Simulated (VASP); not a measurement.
Crystal: Lu.

```
Lu
1.0
     3.50310    0.00000    0.00000
    -1.75155    3.03377    0.00000
     0.00000    0.00000    5.55090
Lu
2
Direct
  0.66667 0.33333 0.75000
  0.33333 0.66667 0.25000
```

* Program: VASP 6.6.1
* Task: relaxation of cell and atoms
* Functional: r2SCAN
* Dispersion: rVV10
* Potentials or basis: VASP PAW PBE potentials, release 64 (Lu)
* Cutoff: 600 eV
* k mesh: 9 × 9 × 5
* Occupations: fermi-dirac, width 0.05 eV
* Spin: no spin polarisation

At the start: pressure -1.0 GPa; volume 29.50 Å³/atom.

Problem. Where does the relaxation end?

Solution. Over 6 steps the energy falls by 2.5 meV/atom and the volume is 28.79 Å³/atom (-2.4 %); space group P6_3/mmc (No. 194, to 0.1 Å) before and after.

Step by step:
| step | energy change (eV) | largest force (eV/Å) | pressure (GPa) | volume (Å³) |
| --- | --- | --- | --- | --- |
| 1 | 0.0000 | 0.0000 | -1.01 | 58.99 |
| 2 | -0.0042 | 0.0000 | 0.18 | 57.43 |
| 3 | -0.0044 | 0.0000 | 0.04 | 57.60 |
| 4 | -0.0043 | 0.0000 | 0.13 | 57.49 |
| 5 | -0.0050 | 0.0000 | 0.04 | 57.56 |
| 6 | -0.0051 | 0.0000 | 0.01 | 57.58 |

Final structure:
```
Lu
1.0
     3.49343    0.00000    0.00000
    -1.74671    3.02540    0.00000
     0.00000    0.00000    5.44788
Lu
2
Direct
  0.66667 0.33333 0.75000
  0.33333 0.66667 0.25000
```

Caveat: the PAW data sets were made with another functional, which shifts forces and pressure a little.

Run time: the VASP run behind this (2 atoms in its input) took 30 min of wall time on one MPI rank of Intel Xeon Platinum 8488C (Sapphire Rapids). Launch command: `mpirun -np 1 vasp_std > vasp.out`. The host was shared with other jobs, which can slow a run.
